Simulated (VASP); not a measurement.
# MnO (Cm) in VASP: single point with PBE

Aim: the single point of MnO with PBE.

Everything below comes from runs of VASP 6.6.1. Logs are shortened: lines on timing, memory, paths and dates and some standing lists are left out, and cuts for length are marked.

## (1) The cell of the first run

The structure is monoclinic, space group Cm (No. 8). Conventional cell: a = 5.444 Å, b = 3.143 Å, c = 3.143 Å, α = 90.00°, β = 125.26°, γ = 90.00°. Mn (site symmetry m) has 6 O at 2.14 to 2.30 Å within 2.8 Å. O (site symmetry m) has 6 Mn at 2.14 to 2.30 Å within 2.8 Å.

## (2) Single point, PBE, collinear spin, antiferromagnetic start

Input file INCAR:

```
SYSTEM = MnO
  PREC = Accurate
  ENCUT = 600
  EDIFF = 1E-6
  ISMEAR = 0
  SIGMA = 0.01
  LREAL = .False.
  LASPH = .True.
  NELM = 200
  ALGO = Normal
  ISIF = 2
  LWAVE = .False.
  LCHARG = .True.
  ISPIN = 2
  MAGMOM = 5 -5 0 0
  LORBIT = 11
  LMAXMIX = 4
  GGA = PE
  LELF = .True.
  LVHAR = .True.
  NBANDS = 31
  GGA_COMPAT = .False.
```

Input file KPOINTS:

```
Automatic mesh
0
Gamma
  4 4 4
  0 0 0
```

Input file POSCAR:

```
MnO
1.0
    4.4450000000      2.2225000000      2.2225000000
    2.2225000000      4.4450000000      2.2225000000
    2.2225000000      2.2225000000      4.4450000000
Mn O
2 2
Direct
   -0.0040105584     -0.0040105584      0.0080211168
    0.4959865104      0.4959865104      0.5080269792
    0.2637766577      0.2637766577      0.2224466846
    0.7637766577      0.7637766577      0.7224466846
```

Potentials or basis: VASP PAW PBE potentials, release 64 (Mn_pv, O).

On the command line:

```console
> cat potpaw_PBE.64/Mn_pv/POTCAR potpaw_PBE.64/O/POTCAR > POTCAR
> mpirun -np 1 vasp_std > vasp.out
```

OUTCAR:

```text
SYSTEM = MnO
   PREC = Accurate
   ENCUT = 600
   EDIFF = 1E-6
   ISMEAR = 0
   LREAL = .False.
   LASPH = .True.
   NELM = 200
   ISIF = 2
   ISPIN = 2
   LORBIT = 11
   GGA = PE

 ion  position               nearest neighbor table
   1  0.996  0.996  0.008-   4 2.14   3 2.18   3 2.18   4 2.26   4 2.26   3 2.30   2 3.14   2 3.14
                             2 3.14   2 3.14   2 3.14   2 3.14
   2  0.496  0.496  0.508-   3 2.14   4 2.18   4 2.18   3 2.26   3 2.26   4 2.30   1 3.14   1 3.14
                             1 3.14   1 3.14   1 3.14   1 3.14
   3  0.264  0.264  0.222-   2 2.14   1 2.18   1 2.18   2 2.26   2 2.26   1 2.30
   4  0.764  0.764  0.722-   1 2.14   2 2.18   2 2.18   1 2.26   1 2.26   2 2.30

  LATTYP: Found a trigonal (rhomboedric) cell.
 ALAT       =     5.4439909533
 COS(alpha) =     0.8333333333

  Lattice vectors:

 A1 = (   4.4450000000,   2.2225000000,   2.2225000000)
 A2 = (   2.2225000000,   4.4450000000,   2.2225000000)
 A3 = (   2.2225000000,   2.2225000000,   4.4450000000)

Analysis of symmetry for initial positions (statically):
=====================================================================
 Subroutine PRICEL returns:
 Original cell was already a primitive cell.

 Routine SETGRP: Setting up the symmetry group for a
 trigonal (rhombohedral) supercell.

 Subroutine GETGRP returns: Found  2 space group operations
 (whereof  2 operations were pure point group operations)
 out of a pool of 12 trial point group operations.

The static configuration has the point symmetry C_1h.

Analysis of symmetry for dynamics (positions and initial velocities):
=====================================================================
 Subroutine PRICEL returns:
 Original cell was already a primitive cell.

 Routine SETGRP: Setting up the symmetry group for a
 trigonal (rhombohedral) supercell.

 Subroutine GETGRP returns: Found  2 space group operations
 (whereof  2 operations were pure point group operations)
 out of a pool of 12 trial point group operations.

The dynamic configuration has the point symmetry C_1h.

Analysis of structural, dynamic, and magnetic symmetry:
=====================================================================
 Subroutine PRICEL returns:
 Original cell was already a primitive cell.

 Routine SETGRP: Setting up the symmetry group for a
 trigonal (rhombohedral) supercell.

 Subroutine GETGRP returns: Found  2 space group operations
 (whereof  2 operations were pure point group operations)
 out of a pool of 12 trial point group operations.

The overall configuration has the point symmetry C_1h.

 Subroutine INISYM returns: Found  2 space group operations
 (whereof  2 operations are pure point group operations),
 and found     1 'primitive' translations

----------------------------------------------------------------------------------------

                                     Primitive cell

  volume of cell :      43.9122

  direct lattice vectors                    reciprocal lattice vectors
     4.445000000  2.222500000  2.222500000     0.337457818 -0.112485939 -0.112485939
     2.222500000  4.445000000  2.222500000    -0.112485939  0.337457818 -0.112485939
     2.222500000  2.222500000  4.445000000    -0.112485939 -0.112485939  0.337457818

  length of vectors
     5.443990953  5.443990953  5.443990953     0.373073655  0.373073655  0.373073655

  position of ions in fractional coordinates (direct lattice)
     0.995989442  0.995989442  0.008021117
     0.495986510  0.495986510  0.508026979
     0.263776658  0.263776658  0.222446685
     0.763776658  0.763776658  0.722446685

  ion indices of the primitive-cell ions
   primitive index   ion index
                 1           1
                 2           2
                 3           3
                 4           4

----------------------------------------------------------------------------------------

 KPOINTS: Automatic mesh

Automatic generation of k-mesh.
 Grid dimensions read from file:
 generate k-points for:    4    4    4

 Generating k-lattice:

  Cartesian coordinates                     Fractional coordinates (reciprocal lattice)
     0.084364454 -0.028121485 -0.028121485     0.250000000  0.000000000  0.000000000
    -0.028121485  0.084364454 -0.028121485     0.000000000  0.250000000  0.000000000
    -0.028121485 -0.028121485  0.084364454     0.000000000  0.000000000  0.250000000

  Length of vectors
     0.093268414  0.093268414  0.093268414

  Shift w.r.t. Gamma in fractional coordinates (k-lattice)
     0.000000000  0.000000000  0.000000000

 Subroutine IBZKPT returns following result:
 ===========================================

 Found     24 irreducible k-points:

 Following reciprocal coordinates:
            Coordinates               Weight
  0.000000  0.000000  0.000000      1.000000
  0.250000 -0.000000 -0.000000      4.000000
  0.000000  0.000000  0.250000      2.000000
  0.500000 -0.000000 -0.000000      2.000000
  0.000000  0.000000  0.500000      1.000000
  0.250000  0.250000 -0.000000      2.000000
[... 16 lines left out ...]
  0.250000 -0.250000  0.500000      2.000000
  0.500000  0.500000  0.500000      1.000000
   k-points           NKPTS =     24   k-points in BZ     NKDIM =     24   number of bands    NBANDS=     31
   number of dos      NEDOS =    301   number of ions     NIONS =      4
   total plane-waves  NPLWV = 110592
   dimension x,y,z NGX =    48 NGY =   48 NGZ =   48
   dimension x,y,z NGXF=    96 NGYF=   96 NGZF=   96
   ions per type =               2   2
   NGX,Y,Z   is equivalent  to a cutoff of  14.66, 14.66, 14.66 a.u.
   NGXF,Y,Z  is equivalent  to a cutoff of  29.32, 29.32, 29.32 a.u.
 SYSTEM =  MnO
   PREC   = accura    normal or accurate (medium, high low for compatibility)
   ISTART =      0    job   : 0-new  1-cont  2-samecut
   ICHARG =      2    charge: 1-file 2-atom 10-const
   ISPIN  =      2    spin polarized calculation?
   LNONCOLLINEAR =      F non collinear calculations
   LSORBIT =      F    spin-orbit coupling
   LASPH  =      T    aspherical Exc in radial PAW
   ENCUT  =  600.0 eV  44.10 Ry    6.64 a.u.  10.87 10.87 10.87*2*pi/ulx,y,z
   NELM   =    200;   NELMIN=  2; NELMDL= -5     # of ELM steps
   EDIFF  = 0.1E-05   stopping-criterion for ELM
   LREAL  =      F    real-space projection
   EDIFFG = 0.1E-04   stopping-criterion for IOM
   NSW    =      0    number of steps for IOM
   IBRION =     -1    ionic relax: 0-MD 1-quasi-New 2-CG
   NFREE  =      0    steps in history (QN), initial steepest desc. (CG)
   ISIF   =      2    stress and relaxation
   ISYM   =      2    0-nonsym 1-usesym 2-fastsym
   POTIM  = 0.5000    time-step for ionic-motion
   TEBEG  =    0.0;   TEEND  =   0.0 temperature during run
   PSTRESS=    0.0 pullay stress
   NELECT =      38.0000    total number of electrons
   NUPDOWN=      -1.0000    fix difference up-down
   EMIN   =  10.00;   EMAX   =-10.00  energy-range for DOS
   EFERMI =   0.00;   METHOD = LEGACY
   ISMEAR =     0;   SIGMA  =   0.01  broadening in eV -4-tet -1-fermi 0-gaus
   EFERMI_NEDOS =   21; number of points for ismear=-14 and -15
   IALGO  =     38    algorithm
   IMIX   =      4    mixing-type and parameters
     AMIX     =   0.40;   BMIX     =  1.00
     AMIX_MAG =   1.60;   BMIX_MAG =  1.00
  volume/ion in A,a.u.               =      10.98        74.08
  Fermi-wavevector in a.u.,A,eV,Ry     =   1.560059  2.948083 33.113628  2.433783
  Thomas-Fermi vector in A             =   2.663326
   LORBIT       =     11    0 simple, 1 ext, 2 COOP (PROOUT), +10 PAW based schemes
   GGA     = PE    functional components
   LHFCALC =     F    Hartree Fock is set to
   AEXX    =    0.0000 exact exchange contribution
   IVDW    =     0    specifies the selected vdW correction
   LEPSILON=     F    determine dielectric tensor
   LRPA    =     F    only Hartree local field effects (RPA)
 spin polarized calculation
 Gauss-broadening in eV      SIGMA  =   0.01
  energy-cutoff  :      600.00
  volume of cell :       43.91
 maximum number of plane-waves:      1494
 NGX is ok and might be reduce to    48

 number of electron      37.9999997 magnetization       0.0000000

 number of electron      37.9999997 magnetization      -0.0000000

 Free energy of the ion-electron system (eV)
  ---------------------------------------------------
  ext. energy  EPLUGINS =         0.00000000
  ---------------------------------------------------
  free energy    TOTEN  =       -33.09045665 eV

  energy without entropy =      -33.09045665  energy(sigma->0) =      -33.09045665

 E-fermi :   6.9251     XC(G=0): -11.8509

 val. band max:        6.7517937209   @ k =   0.5000   0.5000   0.5000
 cond. band min:       7.6587882686   @ k =   0.0000   0.0000   0.0000
 fundamental gap:      0.9069945477
 Fermi energy:         6.9251284465

 spin component 1

 k-point     1 :       0.0000    0.0000    0.0000
  band No.  band energies     occupation
      1     -42.8410      1.00000
      2     -42.8052      1.00000
      3     -42.8041      1.00000
      4     -38.1518      1.00000
      5     -38.1382      1.00000
      6     -38.1330      1.00000
[... 805 lines left out ...]
     30      21.9945      0.00000
     31      22.6541      0.00000
 Fermi energy:         6.9251284465

 spin component 2

 k-point     1 :       0.0000    0.0000    0.0000
  band No.  band energies     occupation
      1     -42.8410      1.00000
      2     -42.8052      1.00000
      3     -42.8041      1.00000
      4     -38.1518      1.00000
      5     -38.1382      1.00000
      6     -38.1330      1.00000
[... 805 lines left out ...]
     30      21.9945      0.00000
     31      22.6540      0.00000

------------------------ aborting loop because EDIFF is reached ----------------------------------------

  FORCE on cell =-STRESS in cart. coord.  units (eV):
  Direction    XX          YY          ZZ          XY          YZ          ZX
  --------------------------------------------------------------------------------------
  -------------------------------------------------------------------------------------
  Total       -0.1370493     -0.1370493      0.0578608     -0.4781497     -0.4798727     -0.4798728
  in kB       -5.0003695     -5.0003695      2.1111031    -17.4457315    -17.5085967    -17.5086000
  external PRESSURE =      -2.6298786 kB  Pullay stress =       0.0000000 kB

 VOLUME and BASIS-vectors are now :
 -----------------------------------------------------------------------------
  energy-cutoff  :      600.00
  volume of cell :       43.91
      direct lattice vectors                 reciprocal lattice vectors
     4.445000000  2.222500000  2.222500000     0.337457818 -0.112485939 -0.112485939
     2.222500000  4.445000000  2.222500000    -0.112485939  0.337457818 -0.112485939
     2.222500000  2.222500000  4.445000000    -0.112485939 -0.112485939  0.337457818

 POSITION                                       TOTAL-FORCE (eV/Angst)
 -----------------------------------------------------------------------------------
      6.65859      6.65859      4.46283         0.013915      0.013915     -0.040723
      4.43608      4.43608      4.46284         0.013924      0.013924     -0.040752
      2.25312      2.25312      2.16126        -0.013916     -0.013916      0.040749
      6.69812      6.69812      6.60626        -0.013922     -0.013922      0.040726
 -----------------------------------------------------------------------------------
    total drift:                                0.000297      0.000297     -0.000455

  FREE ENERGIE OF THE ION-ELECTRON SYSTEM (eV)
  ---------------------------------------------------
  free  energy   TOTEN  =       -33.0904566459 eV

  energy  without entropy=      -33.0904566459  energy(sigma->0) =      -33.09045665

 total charge

# of ion       s       p       d       tot
------------------------------------------
    1        0.200   6.177   4.984  11.361
    2        0.200   6.177   4.984  11.361
    3        1.557   3.422   0.000   4.979
    4        1.557   3.422   0.000   4.979
--------------------------------------------------
tot          3.514  19.198   9.969  32.680

 magnetization (x)

# of ion       s       p       d       tot
------------------------------------------
    1        0.016   0.017   4.292   4.324
    2       -0.016  -0.017  -4.292  -4.324
    3        0.000  -0.000   0.000  -0.000
    4       -0.000   0.000   0.000   0.000
--------------------------------------------------
tot         -0.000  -0.000   0.000   0.000
```

It took 3.5 min on 1 thread of Intel Xeon (Emerald Rapids), shared host; peak memory 0.42 GiB.

Results:

* Free energy: -33.0905 eV
* Pressure: -0.3 GPa
* Largest force: 0.045 eV/Å
* Band gap on the k mesh: 0.91 eV
* Net moment: 0.00 μB per cell
* Site moments: Mn +4.32, -4.32; O -0.00, +0.00 μB
* Valence electrons inside the program's atomic spheres: Mn 11.36; O 4.98

Forces in eV/Å, atoms in the order of the input:
```
Mn   0.014  0.014 -0.041
Mn   0.014  0.014 -0.041
O   -0.014 -0.014  0.041
O   -0.014 -0.014  0.041
```

Stress tensor (GPa, compression positive):
```
-0.50 -1.74 -1.75
-1.74 -0.50 -1.75
-1.75 -1.75  0.21
```

Levels at points of the mesh, in eV from the valence-band top:
Spin up:
```tsv
k point	band 16	band 17	band 18	band 19	band 20	band 21	band 22	band 23
(0.00, 0.00, 0.00)	-1.91	-1.76	-0.62	-0.55	0.91	2.25	2.26	2.26
(0.50, 0.00, 0.00)	-1.39	-1.14	-0.16	-0.10	1.45	2.95	3.00	3.38
(0.00, 0.00, 0.50)	-1.38	-1.14	-0.14	0.00	1.37	2.95	3.01	3.39
(0.50, 0.50, 0.00)	-1.38	-1.20	-0.27	-0.12	1.68	3.00	3.02	3.81
(0.50, 0.00, 0.50)	-1.39	-1.20	-0.27	-0.12	1.68	3.00	3.02	3.70
(0.50, 0.50, 0.50)	-1.92	-1.72	-0.03	0.00	1.90	2.20	2.20	3.24
```
Spin down:
```
           k point  band 15  band 16  band 17  band 18  band 19  band 20  band 21  band 22  band 23  band 24
(0.00, 0.00, 0.00)    -1.92    -1.91    -1.76    -0.62    -0.55     0.91     2.25     2.26     2.26     3.52
(0.50, 0.00, 0.00)    -2.19    -1.39    -1.14    -0.16    -0.10     1.45     2.95     3.00     3.38     3.53
(0.00, 0.00, 0.50)    -2.20    -1.38    -1.14    -0.14     0.00     1.37     2.95     3.01     3.39     3.55
(0.50, 0.50, 0.00)    -2.61    -1.38    -1.20    -0.27    -0.12     1.68     3.00     3.02     3.81     3.83
(0.50, 0.00, 0.50)    -2.55    -1.39    -1.20    -0.27    -0.12     1.68     3.00     3.02     3.70     3.82
(0.50, 0.50, 0.50)    -1.93    -1.92    -1.72    -0.03     0.00     1.90     2.20     2.20     3.24     3.32
```

Caveat: the k points lie up to 0.59 Å⁻¹ apart. A k mesh can miss the band edges.
